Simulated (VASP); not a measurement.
# Rh (P6_3/mmc) in VASP: elastic constants with PBEsol

Aim: the elastic constants of Rh with PBEsol.

All numbers are computed with VASP 6.6.1; they aren't measurements. Logs are shortened: lines on timing, memory, paths and dates and some standing lists are left out, and cuts for length are marked.

**1. The cell of the first run**

The structure is hexagonal, space group P6_3/mmc (No. 194). Conventional cell: a = 2.632 Å, b = 2.632 Å, c = 4.249 Å, α = 90.00°, β = 90.00°, γ = 120.00°. Rh (site symmetry -6m2) has 12 Rh at 2.61 to 2.63 Å within 3.4 Å.

This isn't the form of Rh at room conditions, which is fcc.

**2. Elastic constants, PBEsol**

The input, INCAR:

```
SYSTEM = Rh
ALGO = Normal ; EDIFF = 1E-8
ENCUT = 600 ; GGA = PS
IBRION = 6 ; ISIF = 3
ISMEAR = -1 ; KPAR = 4
LASPH = .TRUE. ; LCHARG = .FALSE.
LREAL = .FALSE. ; LWAVE = .FALSE.
NELM = 80 ; NFREE = 2
NSW = 1 ; POTIM = 0.015
PREC = Accurate ; SIGMA = 0.15
```

The input, KPOINTS:

```
k-points
0
G
  18 18 10
  0 0 0
```

The input, POSCAR:

```
Rh
1.0
    2.6320426097      0.0000000000      0.0000000000
   -1.3160213048      2.2794157638      0.0000000000
    0.0000000000      0.0000000000      4.2492335412
Rh
2
Direct
    0.6666666667      0.3333333333      0.7500000000
    0.3333333333      0.6666666667      0.2500000000
```

Potentials or basis: VASP PAW PBE potentials, release 64 (Rh_pv).

The run is started by

```sh
> cat potpaw_PBE.64/Rh_pv/POTCAR > POTCAR
> mpirun -np 4 vasp_std > vasp.out
```

OUTCAR:

```text
SYSTEM = Rh
   EDIFF = 1E-8
   ENCUT = 600
   GGA = PS
   IBRION = 6
   ISIF = 3
   ISMEAR = -1
   LASPH = .TRUE.
   LREAL = .FALSE.
   NELM = 80
   NFREE = 2
   NSW = 1
   POTIM = 0.015
   PREC = Accurate

 ion  position               nearest neighbor table
   1  0.667  0.333  0.750-   2 2.61   2 2.61   2 2.61   2 2.61   2 2.61   2 2.61
   2  0.333  0.667  0.250-   1 2.61   1 2.61   1 2.61   1 2.61   1 2.61   1 2.61

  LATTYP: Found a hexagonal cell.
 ALAT       =     2.6320426097
 C/A-ratio  =     1.6144242975

  Lattice vectors:

 A1 = (   2.6320426097,   0.0000000000,   0.0000000000)
 A2 = (  -1.3160213048,   2.2794157638,   0.0000000000)
 A3 = (   0.0000000000,   0.0000000000,   4.2492335412)

Analysis of symmetry for initial positions (statically):
=====================================================================
 Subroutine PRICEL returns:
 Original cell was already a primitive cell.

 Routine SETGRP: Setting up the symmetry group for a
 hexagonal supercell.

 Subroutine GETGRP returns: Found 24 space group operations
 (whereof 12 operations were pure point group operations)
 out of a pool of 24 trial point group operations.

The static configuration has the point symmetry D_3d.
 The point group associated with its full space group is D_6h.

Analysis of symmetry for dynamics (positions and initial velocities):
=====================================================================
 Subroutine PRICEL returns:
 Original cell was already a primitive cell.

 Routine SETGRP: Setting up the symmetry group for a
 hexagonal supercell.

 Subroutine GETGRP returns: Found 24 space group operations
 (whereof 12 operations were pure point group operations)
 out of a pool of 24 trial point group operations.

The dynamic configuration has the point symmetry D_3d.
 The point group associated with its full space group is D_6h.

 Subroutine INISYM returns: Found 24 space group operations
 (whereof 12 operations are pure point group operations),
 and found     1 'primitive' translations

----------------------------------------------------------------------------------------

                                     Primitive cell

  volume of cell :      25.4934

  direct lattice vectors                    reciprocal lattice vectors
     2.632042610  0.000000000  0.000000000     0.379933059  0.219354454  0.000000000
    -1.316021305  2.279415764  0.000000000     0.000000000  0.438708908  0.000000000
     0.000000000  0.000000000  4.249233541     0.000000000  0.000000000  0.235336559

  length of vectors
     2.632042610  2.632042610  4.249233541     0.438708908  0.438708908  0.235336559

  position of ions in fractional coordinates (direct lattice)
     0.666666667  0.333333333  0.750000000
     0.333333333  0.666666667  0.250000000

  ion indices of the primitive-cell ions
   primitive index   ion index
                 1           1
                 2           2

----------------------------------------------------------------------------------------

 KPOINTS: k-points

Automatic generation of k-mesh.
 Grid dimensions read from file:
 generate k-points for:   18   18   10

 Generating k-lattice:

[... 103 lines left out ...]

 Free energy of the ion-electron system (eV)
  ---------------------------------------------------
  ext. energy  EPLUGINS =         0.00000000
  ---------------------------------------------------
  free energy    TOTEN  =       -16.20366715 eV

  energy without entropy =      -15.99225674  energy(sigma->0) =      -16.09796195

------------------------ aborting loop because EDIFF is reached ----------------------------------------

  FORCE on cell =-STRESS in cart. coord.  units (eV):
  Direction    XX          YY          ZZ          XY          YZ          ZX
  --------------------------------------------------------------------------------------
  -------------------------------------------------------------------------------------
  Total        3.4727958      3.4727958      3.4742903      0.0000000     -0.0000000      0.0000000
  in kB      218.2542792    218.2542792    218.3482032      0.0000000     -0.0000000      0.0000000
  external PRESSURE =     218.2855872 kB  Pullay stress =       0.0000000 kB
[... 89 lines left out ...]
  FREE ENERGIE OF THE ION-ELECTRON SYSTEM (eV)
  ---------------------------------------------------
  free  energy   TOTEN  =       -16.1393618636 eV

  energy  without entropy=      -15.9331142134  energy(sigma->0) =      -16.03623804

[... ionic steps 4 to 14 ...]

--------------------------------------- Ionic step       15  -------------------------------------------

 number of electron      29.9999999 magnetization

------------------------ aborting loop because EDIFF is reached ----------------------------------------
[... 67 lines left out ...]
--------------------------------------- Ionic step       17  -------------------------------------------

 number of electron      30.0000002 magnetization

 Free energy of the ion-electron system (eV)
  ---------------------------------------------------
  ext. energy  EPLUGINS =         0.00000000
  ---------------------------------------------------
  free energy    TOTEN  =       -16.20182273 eV

  energy without entropy =      -15.99041632  energy(sigma->0) =      -16.09611953

 E-fermi :  13.2968     XC(G=0): -14.7082

 val. band max:       13.2897651054   @ k =   0.2778   0.0000   0.4000
 cond. band min:      13.2978965555   @ k =   0.2222   0.1111   0.4000
 fundamental gap:      0.0081314501
 Fermi energy:        13.2968247074

 k-point     1 :       0.0000    0.0000    0.0000
  band No.  band energies     occupation
      1     -34.2214      2.00000
      2     -33.3717      2.00000
      3     -33.3717      2.00000
      4     -33.2391      2.00000
      5     -33.2327      2.00000
      6     -33.2327      2.00000
[... 505 lines left out ...]
      6     -33.4053      2.00000
[... 11 lines left out ...]
     18      20.1998      0.00000
     19      24.2089      0.00000

 [... further k-points ...]

------------------------ aborting loop because EDIFF is reached ----------------------------------------

  FORCE on cell =-STRESS in cart. coord.  units (eV):
  Direction    XX          YY          ZZ          XY          YZ          ZX
  --------------------------------------------------------------------------------------
  -------------------------------------------------------------------------------------
  Total        3.4785206      3.4785206      3.4860354      0.0000000      0.0000000     -0.0000000
  in kB      218.6140615    218.6140615    219.0863458      0.0000000      0.0000000     -0.0000000
  external PRESSURE =     218.7714896 kB  Pullay stress =       0.0000000 kB
[... 17 lines left out ...]
  FREE ENERGIE OF THE ION-ELECTRON SYSTEM (eV)
  ---------------------------------------------------
  free  energy   TOTEN  =       -16.2018227304 eV

  energy  without entropy=      -15.9904163246  energy(sigma->0) =      -16.09611953

 INTERNAL STRAIN TENSORS FROM STRAINED CELLS
 ============================================

 INTERNAL STRAIN TENSOR FOR ION    1 for displacements in x,y,z  (eV/Angst):
          X           Y           Z          XY          YZ          ZX
  --------------------------------------------------------------------------------
  x     0.00000    -0.00000     0.00000     3.33228     0.00000    -0.00000
  y     3.33849    -3.32981     0.00000    -0.00008     0.00013    -0.00007
  z     0.00000     0.00000     0.00000    -0.00000    -0.00551    -0.00000

 INTERNAL STRAIN TENSORS FROM DISPLACED ATOMS
 ============================================

 INTERNAL STRAIN TENSOR FOR ION    1 for displacements in x,y,z  (eV/Angst):
          X           Y           Z          XY          YZ          ZX
  --------------------------------------------------------------------------------
  x     0.00000    -0.00000    -0.00000     3.32796     0.00000     0.00000
  y     3.32796    -3.32796     0.00000    -0.00000     0.00000     0.00000
  z     0.00000     0.00000    -0.00000     0.00000     0.00000    -0.00000

 INTERNAL STRAIN TENSOR FOR ION    2 for displacements in x,y,z  (eV/Angst):
          X           Y           Z          XY          YZ          ZX
  --------------------------------------------------------------------------------
  x    -0.00000     0.00000     0.00000    -3.32796     0.00000     0.00000
  y    -3.32796     3.32796     0.00000     0.00000     0.00000     0.00000
  z    -0.00000     0.00000     0.00000    -0.00000    -0.00000     0.00000

 Eigenvectors and eigenvalues of the dynamical matrix
 ----------------------------------------------------

   1 f  =    8.826174 THz    55.456486 2PiTHz  294.409468 cm-1    36.502105 meV
             X         Y         Z           dx          dy          dz
      1.316021  0.759805  3.186925     0.000000    0.000000   -0.707107
     -0.000000  1.519611  1.062308    -0.000000    0.000000    0.707107
[... 21 lines left out ...]
   6 f  =    0.000000 THz     0.000000 2PiTHz    0.000000 cm-1     0.000000 meV
             X         Y         Z           dx          dy          dz
      1.316021  0.759805  3.186925    -0.000000   -0.000000    0.707107
     -0.000000  1.519611  1.062308     0.000000    0.000000    0.707107

--------------------------------------------------------------------------------------------------------

 ELASTIC MODULI CONTR FROM IONIC RELAXATION (kBar)
 Direction    XX          YY          ZZ          XY          YZ          ZX
 --------------------------------------------------------------------------------
 XX        -127.6126    127.6126      0.0000     -0.0000     -0.0000      0.0000
 YY         127.6126   -127.6126      0.0000     -0.0000      0.0000     -0.0000
 ZZ           0.0000      0.0000     -0.0000      0.0000      0.0000     -0.0000
 XY          -0.0000     -0.0000      0.0000   -127.6126     -0.0000      0.0000
 YZ          -0.0000      0.0000      0.0000     -0.0000     -0.0000      0.0000
 ZX           0.0000     -0.0000     -0.0000      0.0000      0.0000     -0.0000
 --------------------------------------------------------------------------------

 TOTAL ELASTIC MODULI (kBar)
 Direction    XX          YY          ZZ          XY          YZ          ZX
 --------------------------------------------------------------------------------
 XX        6158.9099   2438.0011   2530.4617      0.0000      0.0000      0.0000
 YY        2438.0011   6158.9099   2530.4617      0.0000     -0.0000     -0.0000
 ZZ        2530.4617   2530.4617   6366.6728      0.0000      0.0000     -0.0000
 XY           0.0000      0.0000      0.0000   1860.4544      0.0000     -0.0000
 YZ           0.0000      0.0000      0.0000      0.0000   1059.8117      0.0000
 ZX           0.0000     -0.0000     -0.0000     -0.0000      0.0000   1059.8117
 --------------------------------------------------------------------------------
```

It took 33 min on 4 MPI ranks of Oxide Virtual Turin-like, shared host; peak memory 0.84 GiB.

Results:

- Voigt bulk modulus: 396 GPa
- Highest phonon frequency at Γ: 294 cm⁻¹

Phonon frequencies in cm⁻¹ (negative: imaginary):
| q point | frequencies |
| --- | --- |
| (0.000, 0.000, 0.000) | 0 0 0 170 170 294 |

Elastic tensor in Voigt notation (GPa, in the Cartesian axes of the cell as first typed):
```
638 266 275   0   0   0
266 638 275   0   0   0
275 275 658   0   0   0
  0   0   0 106   0   0
  0   0   0   0 106   0
  0   0   0   0   0 186
```

Clamped-ion elastic tensor (GPa):
```
650 253 275   0   0   0
253 650 275   0   0   0
275 275 658   0   0   0
  0   0   0 106   0   0
  0   0   0   0 106   0
  0   0   0   0   0 199
```

Note on the elastic constants: the cell is under a pressure of 21.8 GPa, the mean of the first three numbers on the first "in kB" line of OUTCAR. By convention, VASP's IBRION = 6 tables give the curvature of the energy in logarithmic strain, while the moduli and stability follow from the slopes of stress against strain. In a stressed cell the two differ by the pressure in the nine constants of the upper-left block (C11, C12, …, C33). So 21.8 GPa was added to those nine, and the others, such as C44, are unchanged. That makes C11 638 GPa in place of 616, and the Voigt bulk modulus 396 GPa in place of 374. The table in the OUTCAR excerpt is as VASP printed it.

Caveat: the cell is under stress, which shifts elastic constants; the PAW data sets were made with another functional, which shifts forces and pressure a little.
